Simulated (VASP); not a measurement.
# HfH2 (P4/mmm) in VASP: single point with PBE

Aim: the single point of HfH2 with PBE.

Everything below comes from runs of VASP 6.6.1. Logs are shortened: lines on timing, memory, paths and dates and some standing lists are left out, and cuts for length are marked.

## 1. The cell of the first run

Symmetry: P4/mmm, No. 123, tetragonal system. The conventional cell has a = 2.600 Å, b = 2.600 Å, c = 5.227 Å, α = 90.00°, β = 90.00°, γ = 90.00°. Within 2.3 Å of Hf (site symmetry 4/mmm) lie 2 H at 1.72 Å. H (site symmetry 4mm) has 1 Hf at 1.72 Å and 1 H at 1.79 Å within 2.3 Å.

## 2. Single point, PBE

INCAR

```
PREC     = Accurate       # precision mode
ENCUT    = 500            # plane-wave cutoff, eV
EDIFF    = 1E-6           # SCF threshold, eV
ISMEAR   = 0              # smearing method
SIGMA    = 0.1            # smearing width, eV
LREAL    = False          # projectors in reciprocal space
LASPH    = True           # aspherical terms in the spheres
NELM     = 120            # most SCF steps
ALGO     = Normal         # electronic algorithm
ISIF     = 2              # what is computed and relaxed
LWAVE    = False          # write WAVECAR
LCHARG   = False          # write CHGCAR
GGA      = PE             # functional
NBANDS   = 13             # bands
GGA_COMPAT= False
```

KPOINTS

```
Automatic mesh
0
Gamma
  6 6 4
```

POSCAR

```
HfH2
1.0
    2.5995506500      0.0000000000      0.0000000000
    0.0000000000      2.5995506500      0.0000000000
    0.0000000000      0.0000000000      5.2274024000
Hf H
1 2
Direct
    0.0000000000      0.0000000000      0.5000000000
    0.0000000000      0.0000000000      0.8283440700
    0.0000000000      0.0000000000      0.1716559300
```

Potentials or basis: VASP PAW PBE potentials, release 64 (Hf_pv, H).

Run with:

```
> cat potpaw_PBE.64/Hf_pv/POTCAR potpaw_PBE.64/H/POTCAR > POTCAR
> mpirun -np 1 vasp_std > vasp.out
```

OUTCAR:

```text
PREC = Accurate
   ENCUT = 500
   EDIFF = 1E-6
   ISMEAR = 0
   LREAL = False
   LASPH = True
   NELM = 120
   ISIF = 2
   GGA = PE

 ion  position               nearest neighbor table
   1  0.000  0.000  0.500-   2 1.72   3 1.72
   2  0.000  0.000  0.828-   1 1.72
   3  0.000  0.000  0.172-   1 1.72

  LATTYP: Found a simple tetragonal cell.
 ALAT       =     2.5995506500
 C/A-ratio  =     2.0108869200

  Lattice vectors:

 A1 = (   2.5995506500,   0.0000000000,   0.0000000000)
 A2 = (   0.0000000000,   2.5995506500,   0.0000000000)
 A3 = (   0.0000000000,   0.0000000000,   5.2274024000)

Analysis of symmetry for initial positions (statically):
=====================================================================
 Subroutine PRICEL returns:
 Original cell was already a primitive cell.

 Routine SETGRP: Setting up the symmetry group for a
 simple tetragonal supercell.

 Subroutine GETGRP returns: Found 16 space group operations
 (whereof 16 operations were pure point group operations)
 out of a pool of 16 trial point group operations.

The static configuration has the point symmetry D_4h.

Analysis of symmetry for dynamics (positions and initial velocities):
=====================================================================
 Subroutine PRICEL returns:
 Original cell was already a primitive cell.

 Routine SETGRP: Setting up the symmetry group for a
 simple tetragonal supercell.

 Subroutine GETGRP returns: Found 16 space group operations
 (whereof 16 operations were pure point group operations)
 out of a pool of 16 trial point group operations.

The dynamic configuration has the point symmetry D_4h.

 Subroutine INISYM returns: Found 16 space group operations
 (whereof 16 operations are pure point group operations),
 and found     1 'primitive' translations

----------------------------------------------------------------------------------------

                                     Primitive cell

  volume of cell :      35.3250

  direct lattice vectors                    reciprocal lattice vectors
     2.599550650  0.000000000  0.000000000     0.384681868  0.000000000  0.000000000
     0.000000000  2.599550650  0.000000000     0.000000000  0.384681868  0.000000000
     0.000000000  0.000000000  5.227402400     0.000000000  0.000000000  0.191299602

  length of vectors
     2.599550650  2.599550650  5.227402400     0.384681868  0.384681868  0.191299602

  position of ions in fractional coordinates (direct lattice)
     0.000000000  0.000000000  0.500000000
     0.000000000  0.000000000  0.828344070
[... 87 lines left out ...]
   POTIM  = 0.5000    time-step for ionic-motion
   TEBEG  =    0.0;   TEEND  =   0.0 temperature during run
   PSTRESS=    0.0 pullay stress
   NELECT =      12.0000    total number of electrons
   NUPDOWN=      -1.0000    fix difference up-down
   EMIN   =  10.00;   EMAX   =-10.00  energy-range for DOS
   EFERMI =   0.00;   METHOD = LEGACY
   ISMEAR =     0;   SIGMA  =   0.10  broadening in eV -4-tet -1-fermi 0-gaus
   EFERMI_NEDOS =   21; number of points for ismear=-14 and -15
   IALGO  =     38    algorithm
   IMIX   =      4    mixing-type and parameters
     AMIX     =   0.40;   BMIX     =  1.00
     AMIX_MAG =   1.60;   BMIX_MAG =  1.00
  volume/ion in A,a.u.               =      11.78        79.46
  Fermi-wavevector in a.u.,A,eV,Ry     =   1.142285  2.158605 17.753081  1.304815
  Thomas-Fermi vector in A             =   2.278983
   LORBIT       =      0    0 simple, 1 ext, 2 COOP (PROOUT), +10 PAW based schemes
   GGA     = PE    functional components
   LHFCALC =     F    Hartree Fock is set to
   AEXX    =    0.0000 exact exchange contribution
   IVDW    =     0    specifies the selected vdW correction
   LEPSILON=     F    determine dielectric tensor
   LRPA    =     F    only Hartree local field effects (RPA)
 non-spin polarized calculation
 Gauss-broadening in eV      SIGMA  =   0.10
  energy-cutoff  :      500.00
  volume of cell :       35.33
 maximum number of plane-waves:       927
 NGX is ok and might be reduce to    20
   NGX =  9   NGY =  9   NGZ = 19

 number of electron      12.0000001 magnetization

 Free energy of the ion-electron system (eV)
  ---------------------------------------------------
  ext. energy  EPLUGINS =         0.00000000
  ---------------------------------------------------
  free energy    TOTEN  =       -12.52770434 eV

  energy without entropy =      -12.52143893  energy(sigma->0) =      -12.52457164

 E-fermi :   1.2024     XC(G=0):  -9.6323

 val. band max:        1.1848139498   @ k =   0.5000   0.3333   0.5000
 cond. band min:       1.2845448426   @ k =   0.5000   0.3333   0.2500
 fundamental gap:      0.0997308928
 Fermi energy:         1.2024434165

 k-point     1 :       0.0000    0.0000    0.0000
  band No.  band energies     occupation
      1     -28.6457      2.00000
      2     -27.5257      2.00000
      3     -27.5257      2.00000
      4      -5.8107      2.00000
      5      -2.5392      2.00000
      6      -0.4742      2.00000
      7      -0.1305      2.00000
      8       7.7276      0.00000
      9       7.7276      0.00000
     10       7.9054      0.00000
     11      10.8078      0.00000
     12      11.6556      0.00000
     13      15.2806      0.00000
[... 354 lines left out ...]
  band No.  band energies     occupation
      1     -29.8854      2.00000
      2     -28.3330      2.00000
      3     -27.2951      2.00000
      4      -1.6580      2.00000
      5      -0.6727      2.00000
      6      -0.3053      2.00000
      7       0.1918      2.00000
      8       4.4275      0.00000
      9       5.6835      0.00000
     10       8.6863      0.00000
     11       9.8642      0.00000
     12      13.6085      0.00000
     13      14.4579      0.00000

 [... further k-points ...]
[... 5 lines left out ...]
  --------------------------------------------------------------------------------------
  -------------------------------------------------------------------------------------
  Total        5.0218784      5.0218784      7.9524736      0.0000000      0.0000000      0.0000000
  in kB      227.7688225    227.7688225    360.6868572      0.0000000      0.0000000      0.0000000
  external PRESSURE =     272.0748341 kB  Pullay stress =       0.0000000 kB

 VOLUME and BASIS-vectors are now :
 -----------------------------------------------------------------------------
  energy-cutoff  :      500.00
  volume of cell :       35.33
      direct lattice vectors                 reciprocal lattice vectors
     2.599550650  0.000000000  0.000000000     0.384681868  0.000000000  0.000000000
     0.000000000  2.599550650  0.000000000     0.000000000  0.384681868  0.000000000
     0.000000000  0.000000000  5.227402400     0.000000000  0.000000000  0.191299602

 POSITION                                       TOTAL-FORCE (eV/Angst)
 -----------------------------------------------------------------------------------
      0.00000      0.00000      2.61370         0.000000      0.000000      0.000000
      0.00000      0.00000      4.33009         0.000000     -0.000000      2.591294
      0.00000      0.00000      0.89731         0.000000      0.000000     -2.591294
 -----------------------------------------------------------------------------------
    total drift:                                0.000000      0.000000     -0.000000

  FREE ENERGIE OF THE ION-ELECTRON SYSTEM (eV)
  ---------------------------------------------------
  free  energy   TOTEN  =       -12.5277043417 eV

  energy  without entropy=      -12.5214389308  energy(sigma->0) =      -12.52457164
```

OSZICAR:

```text
N       E                     dE             d eps       ncg     rms          rms(c)
DAV:   1     0.251617137076E+02    0.25162E+02   -0.65015E+03   780   0.820E+02
DAV:   2    -0.118172775417E+02   -0.36979E+02   -0.35262E+02   981   0.180E+02
DAV:   3    -0.129453949925E+02   -0.11281E+01   -0.11225E+01   985   0.226E+01
DAV:   4    -0.129549855249E+02   -0.95905E-02   -0.95880E-02   924   0.251E+00
DAV:   5    -0.129551258635E+02   -0.14034E-03   -0.14033E-03  1000   0.261E-01    0.563E+01
DAV:   6    -0.125817015323E+02    0.37342E+00   -0.93979E-01   920   0.397E+00    0.312E+01
DAV:   7    -0.125258797473E+02    0.55822E-01   -0.13325E-01   865   0.220E+00    0.461E+00
DAV:   8    -0.125266885131E+02   -0.80877E-03   -0.35196E-03  1045   0.356E-01    0.465E-01
DAV:   9    -0.125275711357E+02   -0.88262E-03   -0.70440E-04   835   0.147E-01    0.974E-02
DAV:  10    -0.125276726101E+02   -0.10147E-03   -0.50385E-05   920   0.398E-02    0.209E-02
DAV:  11    -0.125277039734E+02   -0.31363E-04   -0.34886E-05   875   0.300E-02    0.653E-03
DAV:  12    -0.125277043417E+02   -0.36824E-06   -0.39688E-07   858   0.409E-03
   1 F= -.12527704E+02 E0= -.12524572E+02  d E =-.626541E-02
```

stdout:

```text
POSCAR found type information on POSCAR HfH
 POSCAR found :  2 types and       3 ions
 scaLAPACK will be used
 LDA part: xc-table for (Slater+PW92), standard interpolation
 POSCAR, INCAR and KPOINTS ok, starting setup
 FFT: planning ... GRIDC
 FFT: planning ... GRID_SOFT
 FFT: planning ... GRID
 WAVECAR not read
 entering main loop
```

It took 13 s on 1 thread of Intel Xeon Platinum 8259CL at 2.50GHz (Skylake/Cascade Lake), shared host; peak memory 0.15 GiB.

Results:

| Item | Value |
| --- | --- |
| Free energy | -12.5277 eV |
| Pressure | 27.2 GPa |
| Largest force | 2.591 eV/Å |
| Band gap on the k mesh | zero (band 6 reaches 2.05 eV, above the bottom of band 7 at -0.47 eV) |

Forces on the atoms (eV/Å):
```
Hf   0.000  0.000  0.000
H    0.000  0.000  2.591
H    0.000  0.000 -2.591
```

Caveat: the k points lie up to 0.40 Å⁻¹ apart; spin-orbit coupling is left out, which moves the levels of the heavy elements; forces of over 1 eV/Å act on the atoms, so gaps and moduli don't describe the material at rest.
